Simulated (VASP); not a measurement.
# Co (P6_3/mmc) in VASP: further runs

Co is run at these levels: PBE; tasks: single point.

Program: VASP 6.6.1. These are calculated values, not measurements. Logs are shortened: lines on timing, memory, paths and dates and some standing lists are left out, and cuts for length are marked.

**1. The cell of the first run**

The structure is hexagonal, space group P6_3/mmc (No. 194). The conventional cell has a = 2.425 Å, b = 2.425 Å, c = 3.917 Å, α = 90.00°, β = 90.00°, γ = 120.00°. Co (site symmetry -6m2) has 12 Co at 2.41 to 2.43 Å within 3.2 Å.

**2. Single point, PBE, collinear spin, ferromagnetic start (9.98 Å³/atom)**

File INCAR:

```
ALGO = Normal
EDIFF = 1E-6
ENCUT = 520
GGA = PE
ISIF = 2
ISMEAR = -1
ISPIN = 2
LASPH = T
LCHARG = F
LMAXMIX = 4
LORBIT = 11
LREAL = F
LWAVE = F
MAGMOM = -1.69 -1.69
NBANDS = 20
NELM = 150
PREC = Accurate
SIGMA = 0.05
```

File KPOINTS:

```
k-points
0
Gamma
  24 24 13
```

File POSCAR:

```
Co
1.0
    2.4251721350      0.0000000000      0.0000000000
   -1.2125860675      2.1002606774      0.0000000000
    0.0000000000      0.0000000000      3.9173794211
Co
2
Direct
    0.3333333333      0.6666666667      0.2500000000
    0.6666666667      0.3333333333      0.7500000000
```

Potentials or basis: VASP PAW PBE potentials, release 64 (Co).

Run with:

```console
$ cat potpaw_PBE.64/Co/POTCAR > POTCAR
$ mpirun -np 1 vasp_std > vasp.out
```

OUTCAR:

```text
EDIFF = 1E-6
   ENCUT = 520
   GGA = PE
   ISIF = 2
   ISMEAR = -1
   ISPIN = 2
   LASPH = T
   LORBIT = 11
   LREAL = F
   NELM = 150
   PREC = Accurate

 ion  position               nearest neighbor table
   1  0.333  0.667  0.250-   2 2.41   2 2.41   2 2.41   2 2.41   2 2.41   2 2.41
   2  0.667  0.333  0.750-   1 2.41   1 2.41   1 2.41   1 2.41   1 2.41   1 2.41

  LATTYP: Found a hexagonal cell.
 ALAT       =     2.4251721350
 C/A-ratio  =     1.6152995346

  Lattice vectors:

 A1 = (   2.4251721350,   0.0000000000,   0.0000000000)
 A2 = (  -1.2125860675,   2.1002606774,   0.0000000000)
 A3 = (   0.0000000000,   0.0000000000,   3.9173794211)

Analysis of symmetry for initial positions (statically):
=====================================================================
 Subroutine PRICEL returns:
 Original cell was already a primitive cell.

 Routine SETGRP: Setting up the symmetry group for a
 hexagonal supercell.

 Subroutine GETGRP returns: Found 24 space group operations
 (whereof 12 operations were pure point group operations)
 out of a pool of 24 trial point group operations.

The static configuration has the point symmetry D_3d.
 The point group associated with its full space group is D_6h.

Analysis of symmetry for dynamics (positions and initial velocities):
=====================================================================
 Subroutine PRICEL returns:
 Original cell was already a primitive cell.

 Routine SETGRP: Setting up the symmetry group for a
 hexagonal supercell.

 Subroutine GETGRP returns: Found 24 space group operations
 (whereof 12 operations were pure point group operations)
 out of a pool of 24 trial point group operations.

The dynamic configuration has the point symmetry D_3d.
 The point group associated with its full space group is D_6h.

Analysis of structural, dynamic, and magnetic symmetry:
=====================================================================
 Subroutine PRICEL returns:
 Original cell was already a primitive cell.

 Routine SETGRP: Setting up the symmetry group for a
 hexagonal supercell.

 Subroutine GETGRP returns: Found 24 space group operations
 (whereof 12 operations were pure point group operations)
 out of a pool of 24 trial point group operations.

The overall configuration has the point symmetry D_3d.
 The point group associated with its full space group is D_6h.

 Subroutine INISYM returns: Found 24 space group operations
 (whereof 12 operations are pure point group operations),
 and found     1 'primitive' translations

----------------------------------------------------------------------------------------

                                     Primitive cell

  volume of cell :      19.9531

  direct lattice vectors                    reciprocal lattice vectors
     2.425172135  0.000000000  0.000000000     0.412341865  0.238065687  0.000000000
    -1.212586067  2.100260677  0.000000000     0.000000000  0.476131373  0.000000000
     0.000000000  0.000000000  3.917379421     0.000000000  0.000000000  0.255272694

  length of vectors
     2.425172135  2.425172135  3.917379421     0.476131373  0.476131373  0.255272694

  position of ions in fractional coordinates (direct lattice)
     0.333333333  0.666666667  0.250000000
     0.666666667  0.333333333  0.750000000

  ion indices of the primitive-cell ions
   primitive index   ion index
                 1           1
                 2           2

----------------------------------------------------------------------------------------

 KPOINTS: k-points

Automatic generation of k-mesh.
 Grid dimensions read from file:
 generate k-points for:   24   24   13

 Generating k-lattice:

  Cartesian coordinates                     Fractional coordinates (reciprocal lattice)
     0.017180911  0.009919404  0.000000000     0.041666667  0.000000000  0.000000000
     0.000000000  0.019838807  0.000000000     0.000000000  0.041666667  0.000000000
     0.000000000  0.000000000  0.019636361     0.000000000  0.000000000  0.076923077

  Length of vectors
     0.019838807  0.019838807  0.019636361

  Shift w.r.t. Gamma in fractional coordinates (k-lattice)
     0.000000000  0.000000000  0.000000000

 Subroutine IBZKPT returns following result:
 ===========================================

 Found    427 irreducible k-points:

 Following reciprocal coordinates:
            Coordinates               Weight
  0.000000  0.000000  0.000000      1.000000
  0.041667 -0.000000  0.000000      6.000000
  0.083333 -0.000000  0.000000      6.000000
  0.125000 -0.000000  0.000000      6.000000
  0.166667 -0.000000  0.000000      6.000000
  0.208333 -0.000000  0.000000      6.000000
[... 16 lines left out ...]
  0.416667  0.041667  0.000000     12.000000
  0.458333  0.041667  0.000000     12.000000
 [... further k-points ...]
   k-points           NKPTS =    427   k-points in BZ     NKDIM =    427   number of bands    NBANDS=     20
   number of dos      NEDOS =    301   number of ions     NIONS =      2
   total plane-waves  NPLWV =   9720
   dimension x,y,z NGX =    18 NGY =   18 NGZ =   30
   dimension x,y,z NGXF=    36 NGYF=   36 NGZF=   60
   ions per type =               2
   NGX,Y,Z   is equivalent  to a cutoff of  12.34, 12.34, 12.73 a.u.
   NGXF,Y,Z  is equivalent  to a cutoff of  24.68, 24.68, 25.46 a.u.
 SYSTEM =  unknown system
   PREC   = accura    normal or accurate (medium, high low for compatibility)
   ISTART =      0    job   : 0-new  1-cont  2-samecut
   ICHARG =      2    charge: 1-file 2-atom 10-const
   ISPIN  =      2    spin polarized calculation?
   LNONCOLLINEAR =      F non collinear calculations
   LSORBIT =      F    spin-orbit coupling
   LASPH  =      T    aspherical Exc in radial PAW
   ENCUT  =  520.0 eV  38.22 Ry    6.18 a.u.   4.51  4.51  7.28*2*pi/ulx,y,z
   NELM   =    150;   NELMIN=  2; NELMDL= -5     # of ELM steps
   EDIFF  = 0.1E-05   stopping-criterion for ELM
   LREAL  =      F    real-space projection
   EDIFFG = 0.1E-04   stopping-criterion for IOM
   NSW    =      0    number of steps for IOM
   IBRION =     -1    ionic relax: 0-MD 1-quasi-New 2-CG
   NFREE  =      0    steps in history (QN), initial steepest desc. (CG)
   ISIF   =      2    stress and relaxation
   ISYM   =      2    0-nonsym 1-usesym 2-fastsym
   POTIM  = 0.5000    time-step for ionic-motion
   TEBEG  =    0.0;   TEEND  =   0.0 temperature during run
   PSTRESS=    0.0 pullay stress
   NELECT =      18.0000    total number of electrons
   NUPDOWN=      -1.0000    fix difference up-down
   EMIN   =  10.00;   EMAX   =-10.00  energy-range for DOS
   EFERMI =   0.00;   METHOD = LEGACY
   ISMEAR =    -1;   SIGMA  =   0.05  broadening in eV -4-tet -1-fermi 0-gaus
   EFERMI_NEDOS =   21; number of points for ismear=-14 and -15
   IALGO  =     38    algorithm
   IMIX   =      4    mixing-type and parameters
     AMIX     =   0.40;   BMIX     =  1.00
     AMIX_MAG =   1.60;   BMIX_MAG =  1.00
  volume/ion in A,a.u.               =       9.98        67.33
  Fermi-wavevector in a.u.,A,eV,Ry     =   1.581837  2.989239 34.044632  2.502210
  Thomas-Fermi vector in A             =   2.681852
   LORBIT       =     11    0 simple, 1 ext, 2 COOP (PROOUT), +10 PAW based schemes
   GGA     = PE    functional components
   LHFCALC =     F    Hartree Fock is set to
   AEXX    =    0.0000 exact exchange contribution
   IVDW    =     0    specifies the selected vdW correction
   LEPSILON=     F    determine dielectric tensor
   LRPA    =     F    only Hartree local field effects (RPA)
 spin polarized calculation
  energy-cutoff  :      520.00
  volume of cell :       19.95
 maximum number of plane-waves:       557
 NGX is ok and might be reduce to    18

 number of electron      17.9999995 magnetization      -3.0720977

 Free energy of the ion-electron system (eV)
  ---------------------------------------------------
  ext. energy  EPLUGINS =         0.00000000
  ---------------------------------------------------
  free energy    TOTEN  =       -13.97633770 eV

  energy without entropy =      -13.96318587  energy(sigma->0) =      -13.96976179

 E-fermi :  11.4811     XC(G=0): -13.9052

 val. band max:       11.4800955391   @ k =   0.2083  -0.0000   0.0000
 cond. band min:      11.4830798096   @ k =   0.2083   0.1667   0.0000
 fundamental gap:      0.0029842705
 Fermi energy:        11.4810829704

 spin component 1

 k-point     1 :       0.0000    0.0000    0.0000
  band No.  band energies     occupation
      1       2.0970      1.00000
      2       6.8665      1.00000
      3      10.3415      1.00000
      4      10.3552      1.00000
      5      10.3552      1.00000
      6      10.7712      1.00000
[... 12 lines left out ...]
     19      39.1642      0.00000
     20      39.1642      0.00000
[... 507 lines left out ...]
 k-point    24 :       0.4583    0.0417    0.0000
  band No.  band energies     occupation
      1       7.2447      1.00000
      2       7.5237      1.00000
      3       7.8246      1.00000
      4       9.4232      1.00000
      5      10.1617      1.00000
      6      10.2944      1.00000
[... 12 lines left out ...]
     19      36.0519      0.00000
     20      37.8209      0.00000

 [... further k-points ...]

 spin component 2

 k-point     1 :       0.0000    0.0000    0.0000
  band No.  band energies     occupation
      1       2.0884      1.00000
      2       5.9635      1.00000
      3       8.7790      1.00000
      4       8.7953      1.00000
      5       8.7953      1.00000
      6       9.1565      1.00000
[... 12 lines left out ...]
     19      38.8643      0.00000
     20      38.8643      0.00000
[... 507 lines left out ...]
 k-point    24 :       0.4583    0.0417    0.0000
  band No.  band energies     occupation
      1       6.3530      1.00000
      2       6.4613      1.00000
      3       6.6756      1.00000
      4       8.6020      1.00000
      5       8.7691      1.00000
      6       8.8781      1.00000
[... 12 lines left out ...]
     19      35.6121      0.00000
     20      37.5204      0.00000

 [... further k-points ...]
[... 5 lines left out ...]
  --------------------------------------------------------------------------------------
  -------------------------------------------------------------------------------------
  Total        2.5848714      2.5848714      2.5960328      0.0000000     -0.0000000      0.0000000
  in kB      207.5573512    207.5573512    208.4535755      0.0000000     -0.0000000      0.0000000
  external PRESSURE =     207.8560926 kB  Pullay stress =       0.0000000 kB

 VOLUME and BASIS-vectors are now :
 -----------------------------------------------------------------------------
  energy-cutoff  :      520.00
  volume of cell :       19.95
      direct lattice vectors                 reciprocal lattice vectors
     2.425172135  0.000000000  0.000000000     0.412341865  0.238065687  0.000000000
    -1.212586067  2.100260677  0.000000000     0.000000000  0.476131373  0.000000000
     0.000000000  0.000000000  3.917379421     0.000000000  0.000000000  0.255272694

 POSITION                                       TOTAL-FORCE (eV/Angst)
 -----------------------------------------------------------------------------------
     -0.00000      1.40017      0.97934        -0.000000      0.000000      0.000000
      1.21259      0.70009      2.93803         0.000000     -0.000000      0.000000
 -----------------------------------------------------------------------------------
    total drift:                               -0.000000     -0.000000     -0.000000

  FREE ENERGIE OF THE ION-ELECTRON SYSTEM (eV)
  ---------------------------------------------------
  free  energy   TOTEN  =       -13.9763377040 eV

  energy  without entropy=      -13.9631858695  energy(sigma->0) =      -13.96976179

 total charge

# of ion       s       p       d       tot
------------------------------------------
    1        0.525   0.599   7.327   8.451
    2        0.525   0.599   7.327   8.451
--------------------------------------------------
tot          1.051   1.197  14.654  16.902

 magnetization (x)

# of ion       s       p       d       tot
------------------------------------------
    1        0.016   0.056  -1.612  -1.540
    2        0.016   0.056  -1.612  -1.540
--------------------------------------------------
tot          0.032   0.112  -3.225  -3.081
```

It took 2.1 min on 1 thread of Intel Xeon 6975P-C (Granite Rapids), shared host; peak memory 0.32 GiB.

Results:

| Quantity | Value |
| --- | --- |
| Free energy | -13.9763 eV |
| Pressure | 20.8 GPa |
| Net moment | -3.07 μB per cell |
| Site moments | Co -1.54 μB |
| Valence electrons inside the program's atomic spheres | Co 8.45 |

Stress tensor (GPa, compression positive):
```
20.76  0.00  0.00
 0.00 20.76  0.00
 0.00  0.00 20.85
```

Levels at points of the mesh, in eV from the Fermi level:
Spin up:
```tsv
k point	band 5	band 6	band 7	band 8	band 9	band 10
(0.00, 0.00, 0.00)	-1.13	-0.71	-0.71	-0.24	-0.24	-0.12
(0.50, 0.00, 0.00)	-1.31	-1.18	-0.72	1.28	1.43	1.47
```
Spin down:
```
           k point  band 8  band 9  band 10  band 11  band 12  band 13
(0.00, 0.00, 0.00)   -1.93   -1.93    -0.68    -0.68    -0.08     7.18
(0.50, 0.00, 0.00)   -0.53   -0.41    -0.36     1.58     3.79    10.41
```

Caveat: the cell stands under pressure.

**3. Single point, PBE, collinear spin, ferromagnetic start**

This run uses another cell than the first one, of 10.84 Å³/atom.

File INCAR:

```
SYSTEM = Co
PREC = Accurate ; ENCUT = 690
EDIFF = 1E-6 ; ISMEAR = -1
SIGMA = 0.05 ; LREAL = .FALSE.
LASPH = .TRUE. ; NELM = 200
ALGO = Normal ; ISIF = 2
LWAVE = .FALSE. ; LCHARG = .FALSE.
ISPIN = 2 ; MAGMOM = 1.69 1.69
LORBIT = 11 ; LMAXMIX = 4
GGA = PE ; NBANDS = 28
GGA_COMPAT = .FALSE.
```

File KPOINTS:

```
regular mesh
0
G
  12 12 6
  0 0 0
```

File POSCAR:

```
Co
1.0
    2.4935221926      0.0000000000      0.0000000000
   -1.2467610963      2.1594535637      0.0000000000
    0.0000000000      0.0000000000      4.0277844638
Co
2
Direct
    0.3333333333      0.6666666667      0.2500000000
    0.6666666667      0.3333333333      0.7500000000
```

Potentials or basis: VASP PAW PBE potentials, release 64 (Co_sv).

Run with:

```console
$ cat potpaw_PBE.64/Co_sv/POTCAR > POTCAR
$ mpirun -np 1 vasp_std > vasp.out
```

Wall time 98 s (1 thread of Intel Xeon Platinum 8259CL at 2.50GHz (Skylake/Cascade Lake), shared host); peak memory 0.22 GiB.

It converged, with:

| Item | Value |
| --- | --- |
| Free energy | -14.2468 eV |
| Pressure | -0.4 GPa |
| Net moment | 3.29 μB per cell |
| Site moments | Co +1.71 μB |
| Valence electrons inside the program's atomic spheres | Co 15.06 |

Stress tensor (GPa, compression positive):
```
-0.37  0.00  0.00
 0.00 -0.37  0.00
 0.00  0.00 -0.48
```

Levels at points of the mesh, in eV from the Fermi level:
Spin up:
| k point | band 17 | band 18 | band 19 | band 20 | band 21 | band 22 |
| --- | --- | --- | --- | --- | --- | --- |
| (0.00, 0.00, 0.00) | -1.93 | -0.82 | -0.82 | -0.13 | 6.35 | 21.84 |
| (0.50, 0.00, 0.00) | -0.59 | -0.54 | 1.28 | 3.28 | 9.65 | 10.29 |
| (0.00, 0.00, 0.50) | -1.13 | -1.13 | -1.13 | -1.13 | 14.98 | 14.98 |
| (0.50, 0.00, 0.50) | -0.60 | -0.60 | 1.55 | 1.55 | 7.23 | 7.23 |
Spin down:
```
           k point  band 13  band 14  band 15  band 16  band 17  band 18
(0.00, 0.00, 0.00)    -0.91    -0.54    -0.54    -0.20    -0.13    -0.13
(0.50, 0.00, 0.00)    -1.08    -1.00    -0.57     1.24     1.38     1.41
(0.00, 0.00, 0.50)    -0.98    -0.98    -0.98    -0.98     0.77     0.77
(0.50, 0.00, 0.50)    -0.02    -0.02     0.25     0.25     1.34     1.34
```
